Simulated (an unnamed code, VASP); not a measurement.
InAs: VASP beside the unnamed code

```xyz
2
Lattice="0.1134 3.0240 3.0240 3.1374 0.0000 3.1374 3.0240 3.0240 0.1134" Properties=species:S:1:pos:R:3 pbc="T T T"
In    0.0000    0.0000    0.0000
As    4.7061    4.5360    4.7061
```

Change from the starting cell: strain +0.0750 x Voigt [0, 0, 0, 0, 1, 0], atoms carried along.

Alike in both runs: task single point; functional PBE; k mesh 14 × 14 × 14; occupations gaussian, width 0.15 eV; no spin polarisation.

|  | VASP | unnamed code |
| --- | --- | --- |
| version | VASP 6.6.1 | unnamed code |
| potentials or method | VASP PAW PBE potentials, release 64 (In_d, As), cutoff 500 eV | scalar-relativistic, plane waves, PAW |
| valence electrons in the cell | 18 | 28 |

|  | VASP | unnamed code | unnamed code less VASP |
| --- | --- | --- | --- |
| gap on the k mesh at the Fermi level (eV) | none | none | - |
| pressure (GPa) | 4.5 | 4.4 | -0.07 |
| traceless stress, the component that is largest in VASP (GPa) | -4.84 | -4.82 | +0.018 |
| rms of the force components (eV/Å) | 0.392 | 0.390 | -0.0020 |

Atom by atom the forces differ by 0.002 eV/Å (rms over components). A gap of «none» marks a metal or a gap that the smearing closes. With one functional, cell and mesh, what is left measures potentials, basis and numerics. VASP's potentials hold 18 valence electrons a cell and the unnamed code's 28, so a difference there can come from the potentials and not from the codes.

How long it took:

|  | VASP | unnamed code |
| --- | --- | --- |
| wall time | not given | 36 s |
| run on | 1 core | 1 thread |
| processor | Intel Xeon 6975P-C | Intel Xeon at 2.7 GHz |
| launch command | `mpirun -np 1 vasp_std > vasp.out` | `dft run input.yaml --threads 1 --pin off --max-ram 2560MiB --backend cpu --events-out ev --progress --plain --runs-dir out` |

Each run was timed once on a shared host, so it is rough. A time includes anything else that the run computed. The unnamed code was a development build. These times show the scale of the cost.
